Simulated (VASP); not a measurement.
# K (Im-3m) in VASP: relaxation of volume and atoms at fixed shape with PBEsol

Aim: the relaxation of volume and atoms at fixed shape of K with PBEsol.

Program: VASP 6.6.1. These are calculated values, not measurements. Logs are shortened: lines on timing, memory, paths and dates and some standing lists are left out, and cuts for length are marked.

## 1. The cell of the first run

It takes space group Im-3m (No. 229, cubic). Conventional cell: a = 5.225 Å, b = 5.225 Å, c = 5.225 Å, α = 90.00°, β = 90.00°, γ = 90.00°.

## 2. Relaxation of volume and atoms at fixed shape, PBEsol

File INCAR:

```
SYSTEM = K
ALGO = Normal ; EDIFF = 1E-7
EDIFFG = -0.02 ; ENCUT = 500
GGA = PS ; GGA_COMPAT = .FALSE.
IBRION = 2 ; ISIF = 8
ISMEAR = 0 ; LASPH = .TRUE.
LCHARG = .FALSE. ; LREAL = .FALSE.
LWAVE = .FALSE. ; NELM = 120
NELMIN = 4 ; NSW = 80
PREC = Accurate ; SIGMA = 0.1
```

File KPOINTS:

```
k-points
0
G
  6 6 6
  0 0 0
```

File POSCAR:

```
K
1.0
   -2.6125000000      2.6125000000      2.6125000000
    2.6125000000     -2.6125000000      2.6125000000
    2.6125000000      2.6125000000     -2.6125000000
K
1
Direct
    0.0000000000      0.0000000000      0.0000000000
```

Potentials or basis: VASP PAW PBE potentials, release 64 (K_sv).

On the command line:

```console
$ cat potpaw_PBE.64/K_sv/POTCAR > POTCAR
$ mpirun -np 1 vasp_std > vasp.out
```

OUTCAR:

```text
SYSTEM = K
   EDIFF = 1E-7
   EDIFFG = -0.02
   ENCUT = 500
   GGA = PS
   IBRION = 2
   ISIF = 8
   ISMEAR = 0
   LASPH = .TRUE.
   LREAL = .FALSE.
   NELM = 120
   NELMIN = 4
   NSW = 80
   PREC = Accurate

 ion  position               nearest neighbor table
   1  0.000  0.000  0.000-

  LATTYP: Found a body centered cubic cell.
 ALAT       =     5.2250000000

  Lattice vectors:

 A1 = (  -2.6125000000,   2.6125000000,   2.6125000000)
 A2 = (   2.6125000000,  -2.6125000000,   2.6125000000)
 A3 = (   2.6125000000,   2.6125000000,  -2.6125000000)

Analysis of symmetry for initial positions (statically):
=====================================================================
 Subroutine PRICEL returns:
 Original cell was already a primitive cell.

 Routine SETGRP: Setting up the symmetry group for a
 body centered cubic supercell.

 Subroutine GETGRP returns: Found 48 space group operations
 (whereof 48 operations were pure point group operations)
 out of a pool of 48 trial point group operations.

The static configuration has the point symmetry O_h .

Analysis of symmetry for dynamics (positions and initial velocities):
=====================================================================
 Subroutine PRICEL returns:
 Original cell was already a primitive cell.

 Routine SETGRP: Setting up the symmetry group for a
 body centered cubic supercell.

 Subroutine GETGRP returns: Found 48 space group operations
 (whereof 48 operations were pure point group operations)
 out of a pool of 48 trial point group operations.

The dynamic configuration has the point symmetry O_h .

 Subroutine INISYM returns: Found 48 space group operations
 (whereof 48 operations are pure point group operations),
 and found     1 'primitive' translations

----------------------------------------------------------------------------------------

                                     Primitive cell

  volume of cell :      71.3229

  direct lattice vectors                    reciprocal lattice vectors
    -2.612500000  2.612500000  2.612500000     0.000000000  0.191387560  0.191387560
     2.612500000 -2.612500000  2.612500000     0.191387560  0.000000000  0.191387560
     2.612500000  2.612500000 -2.612500000     0.191387560  0.191387560  0.000000000

  length of vectors
     4.524982735  4.524982735  4.524982735     0.270662883  0.270662883  0.270662883

  position of ions in fractional coordinates (direct lattice)
     0.000000000  0.000000000  0.000000000

  ion indices of the primitive-cell ions
   primitive index   ion index
                 1           1

----------------------------------------------------------------------------------------

 KPOINTS: k-points

Automatic generation of k-mesh.
 Grid dimensions read from file:
 generate k-points for:    6    6    6

 Generating k-lattice:

  Cartesian coordinates                     Fractional coordinates (reciprocal lattice)
     0.000000000  0.031897927  0.031897927     0.166666667  0.000000000  0.000000000
     0.031897927  0.000000000  0.031897927     0.000000000  0.166666667  0.000000000
     0.031897927  0.031897927  0.000000000     0.000000000  0.000000000  0.166666667

  Length of vectors
     0.045110480  0.045110480  0.045110480

  Shift w.r.t. Gamma in fractional coordinates (k-lattice)
     0.000000000  0.000000000  0.000000000

 Subroutine IBZKPT returns following result:
 ===========================================

 Found     16 irreducible k-points:

 Following reciprocal coordinates:
            Coordinates               Weight
  0.000000  0.000000  0.000000      1.000000
  0.166667  0.000000  0.000000     12.000000
  0.333333  0.000000  0.000000     12.000000
  0.500000  0.000000  0.000000      6.000000
  0.166667  0.166667  0.000000     24.000000
  0.333333  0.166667  0.000000     48.000000
[... 8 lines left out ...]
  0.500000  0.500000  0.333333     12.000000
  0.500000  0.500000  0.500000      1.000000
   k-points           NKPTS =     16   k-points in BZ     NKDIM =     16   number of bands    NBANDS=      8
   number of dos      NEDOS =    301   number of ions     NIONS =      1
   total plane-waves  NPLWV =  46656
   dimension x,y,z NGX =    36 NGY =   36 NGZ =   36
   dimension x,y,z NGXF=    72 NGYF=   72 NGZF=   72
   ions per type =               1
   NGX,Y,Z   is equivalent  to a cutoff of  13.23, 13.23, 13.23 a.u.
   NGXF,Y,Z  is equivalent  to a cutoff of  26.45, 26.45, 26.45 a.u.
 SYSTEM =  K
   PREC   = accura    normal or accurate (medium, high low for compatibility)
   ISTART =      0    job   : 0-new  1-cont  2-samecut
   ICHARG =      2    charge: 1-file 2-atom 10-const
   ISPIN  =      1    spin polarized calculation?
   LNONCOLLINEAR =      F non collinear calculations
   LSORBIT =      F    spin-orbit coupling
   LASPH  =      T    aspherical Exc in radial PAW
   ENCUT  =  500.0 eV  36.75 Ry    6.06 a.u.   8.25  8.25  8.25*2*pi/ulx,y,z
   NELM   =    120;   NELMIN=  4; NELMDL= -5     # of ELM steps
   EDIFF  = 0.1E-06   stopping-criterion for ELM
   LREAL  =      F    real-space projection
   EDIFFG = -.2E-01   stopping-criterion for IOM
   NSW    =     80    number of steps for IOM
   IBRION =      2    ionic relax: 0-MD 1-quasi-New 2-CG
   NFREE  =      1    steps in history (QN), initial steepest desc. (CG)
   ISIF   =      8    stress and relaxation
   ISYM   =      2    0-nonsym 1-usesym 2-fastsym
   POTIM  = 0.5000    time-step for ionic-motion
   TEBEG  =    0.0;   TEEND  =   0.0 temperature during run
   PSTRESS=    0.0 pullay stress
   NELECT =       9.0000    total number of electrons
   NUPDOWN=      -1.0000    fix difference up-down
   EMIN   =  10.00;   EMAX   =-10.00  energy-range for DOS
   EFERMI =   0.00;   METHOD = LEGACY
   ISMEAR =     0;   SIGMA  =   0.10  broadening in eV -4-tet -1-fermi 0-gaus
   EFERMI_NEDOS =   21; number of points for ismear=-14 and -15
   IALGO  =     38    algorithm
   IMIX   =      4    mixing-type and parameters
     AMIX     =   0.40;   BMIX     =  1.00
     AMIX_MAG =   1.60;   BMIX_MAG =  1.00
  volume/ion in A,a.u.               =      71.32       481.31
  Fermi-wavevector in a.u.,A,eV,Ry     =   0.821131  1.551714  9.173822  0.674257
  Thomas-Fermi vector in A             =   1.932236
   LORBIT       =      0    0 simple, 1 ext, 2 COOP (PROOUT), +10 PAW based schemes
   GGA     = PS    functional components
   LHFCALC =     F    Hartree Fock is set to
   AEXX    =    0.0000 exact exchange contribution
   IVDW    =     0    specifies the selected vdW correction
   LEPSILON=     F    determine dielectric tensor
   LRPA    =     F    only Hartree local field effects (RPA)
 conjugate gradient relaxation of ions
 non-spin polarized calculation
 Gauss-broadening in eV      SIGMA  =   0.10
  energy-cutoff  :      500.00
  volume of cell :       71.32
 maximum number of plane-waves:      1865
 NGX is ok and might be reduce to    36

 number of electron       9.0000000 magnetization

 Free energy of the ion-electron system (eV)
  ---------------------------------------------------
  ext. energy  EPLUGINS =         0.00000000
  ---------------------------------------------------
  free energy    TOTEN  =        -1.11854051 eV

  energy without entropy =       -1.10615475  energy(sigma->0) =       -1.11234763

 E-fermi :  -0.0801     XC(G=0):  -5.7733

 val. band max:       -0.3497845066   @ k =   0.1667   0.1667   0.1667
 cond. band min:      -0.0689803072   @ k =   0.3333   0.1667   0.0000
 fundamental gap:      0.2808041995
 Fermi energy:        -0.0801030810

 k-point     1 :       0.0000    0.0000    0.0000
  band No.  band energies     occupation
      1     -32.0735      2.00000
      2     -15.5810      2.00000
      3     -15.5810      2.00000
      4     -15.5810      2.00000
      5      -2.3031      2.00000
      6       4.2252      0.00000
      7       4.2252      0.00000
      8       4.2252      0.00000

 k-point     2 :       0.1667    0.0000    0.0000
  band No.  band energies     occupation
      1     -32.0722      2.00000
      2     -15.6004      2.00000
      3     -15.5874      2.00000
      4     -15.5809      2.00000
      5      -1.9526      2.00000
      6       3.5881      0.00000
      7       3.8388      0.00000
      8       4.5095      0.00000

 k-point     3 :       0.3333    0.0000    0.0000
  band No.  band energies     occupation
      1     -32.0698      2.00000
      2     -15.6386      2.00000
      3     -15.6002      2.00000
      4     -15.5809      2.00000
      5      -0.9672      2.00000
      6       2.0715      0.00000
      7       3.2892      0.00000
      8       5.0085      0.00000

 k-point     4 :       0.5000    0.0000    0.0000
  band No.  band energies     occupation
      1     -32.0686      2.00000
      2     -15.6575      2.00000
      3     -15.6066      2.00000
      4     -15.5809      2.00000
      5       0.3420      0.00000
      6       0.6014      0.00000
      7       3.0730      0.00000
      8       4.8405      0.00000

 k-point     5 :       0.1667    0.1667    0.0000
  band No.  band energies     occupation
      1     -32.0704      2.00000
      2     -15.6264      2.00000
      3     -15.5954      2.00000
      4     -15.5854      2.00000
      5      -1.2830      2.00000
      6       2.7468      0.00000
      7       3.1411      0.00000
      8       4.7910      0.00000
[... 89 lines left out ...]
 k-point    14 :      -0.3333    0.3333    0.3333
  band No.  band energies     occupation
      1     -32.0668      2.00000
      2     -15.6313      2.00000
      3     -15.6216      2.00000
      4     -15.6216      2.00000
      5       0.1928      0.00011
      6       2.1093      0.00000
      7       3.3719      0.00000
      8       3.3719      0.00000

 k-point    15 :       0.5000    0.5000    0.3333
  band No.  band energies     occupation
      1     -32.0657      2.00000
      2     -15.6414      2.00000
      3     -15.6287      2.00000
      4     -15.6224      2.00000
      5       1.1894      0.00000
      6       1.4133      0.00000
      7       2.9674      0.00000
      8       3.3582      0.00000

 k-point    16 :       0.5000    0.5000    0.5000
  band No.  band energies     occupation
      1     -32.0648      2.00000
      2     -15.6361      2.00000
      3     -15.6361      2.00000
      4     -15.6361      2.00000
      5       1.5597      0.00000
      6       1.5597      0.00000
      7       3.4493      0.00000
      8       3.4493      0.00000

------------------------ aborting loop because EDIFF is reached ----------------------------------------

  FORCE on cell =-STRESS in cart. coord.  units (eV):
  Direction    XX          YY          ZZ          XY          YZ          ZX
  --------------------------------------------------------------------------------------
  -------------------------------------------------------------------------------------
  Total       -0.0006442     -0.0006442     -0.0006442      0.0000000      0.0000000      0.0000000
  in kB       -0.0144713     -0.0144713     -0.0144713      0.0000000      0.0000000      0.0000000
  external PRESSURE =      -0.0144713 kB  Pullay stress =       0.0000000 kB

 VOLUME and BASIS-vectors are now :
 -----------------------------------------------------------------------------
  energy-cutoff  :      500.00
  volume of cell :       71.32
      direct lattice vectors                 reciprocal lattice vectors
    -2.612500000  2.612500000  2.612500000     0.000000000  0.191387560  0.191387560
     2.612500000 -2.612500000  2.612500000     0.191387560  0.000000000  0.191387560
     2.612500000  2.612500000 -2.612500000     0.191387560  0.191387560  0.000000000

 POSITION                                       TOTAL-FORCE (eV/Angst)
 -----------------------------------------------------------------------------------
      0.00000      0.00000      0.00000        -0.000000      0.000000     -0.000000
 -----------------------------------------------------------------------------------
    total drift:                               -0.000000      0.000000      0.000000

  FREE ENERGIE OF THE ION-ELECTRON SYSTEM (eV)
  ---------------------------------------------------
  free  energy   TOTEN  =        -1.1185405059 eV

  energy  without entropy=       -1.1061547498  energy(sigma->0) =       -1.11234763

 reached required accuracy - stopping structural energy minimisation
```

Wall time 19 s (1 thread of Intel Xeon (Emerald Rapids), shared host); peak memory 0.19 GiB.

Results:

```
Free energy             : -1.1185 eV
Pressure after relaxing : 0.0 GPa
Band gap on the k mesh  : zero (an odd number of electrons rules out a gap without spin polarisation)
```

Final structure:
```
K
1.0
    -2.61250    2.61250    2.61250
     2.61250   -2.61250    2.61250
     2.61250    2.61250   -2.61250
K
1
Direct
  0.00000 0.00000 0.00000
```

Caveat: the PAW data sets were made with another functional, which shifts forces and pressure a little.

The gap in the log of VASP goes by the Fermi energy; the results here count the filled bands.